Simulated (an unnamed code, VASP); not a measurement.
## Two plane-wave programs on Au

```xyz
2
Lattice="2.8408 0.0000 0.0000 -1.4204 2.4602 0.0000 0.0000 0.0000 4.7804" Properties=species:S:1:pos:R:3 pbc="T T T"
Au    0.0000    1.6401    3.5853
Au    1.4204    0.8201    1.1951
```

Change from the starting cell: volume scaled by 0.94, ions relaxed.

Alike in both runs: functional PBE; k mesh 18 × 18 × 10; occupations fermi-dirac, width 0.05 eV; no spin polarisation.

The unnamed code relaxed the structure, and its values are those at the end. VASP's run is a single point on that final structure, the one shown.

```csv
,VASP,unnamed code
version,VASP 6.6.1,unnamed code
potentials or method,"VASP PAW PBE potentials, release 64 (Au)","plane-wave PAW, scalar-relativistic"
plane-wave cutoff (eV),500,420
valence electrons in the cell,22,38
```

```csv
,VASP,unnamed code,unnamed code less VASP
pressure (GPa),12.5,12.8,+0.30
```

VASP's potentials hold 22 valence electrons a cell and the unnamed code's 38, so a difference there can come from the potentials and not from the codes. The unnamed code's warnings: stress scf threshold loose.

Neither program's run includes spin-orbit coupling.

Time and hardware:

|  | unnamed code | VASP |
| --- | --- | --- |
| wall time | 22 s | not given |
| run on | 1 thread | 1 core |
| processor | Intel Xeon at 2.5 GHz (Skylake/Cascade Lake) | Intel Xeon 8259CL |
| launch command | `dft run input.yaml --threads 1 --pin off --max-ram 3072MiB --backend cpu --events-out ev --progress --plain --runs-dir out` | `mpirun -np 1 vasp_std > vasp.out` |

Each time is that of a single run on a host shared with other jobs, which can slow it. The unnamed code's time covers its whole relaxation. The unnamed code was a development build. These times show the scale of the cost.
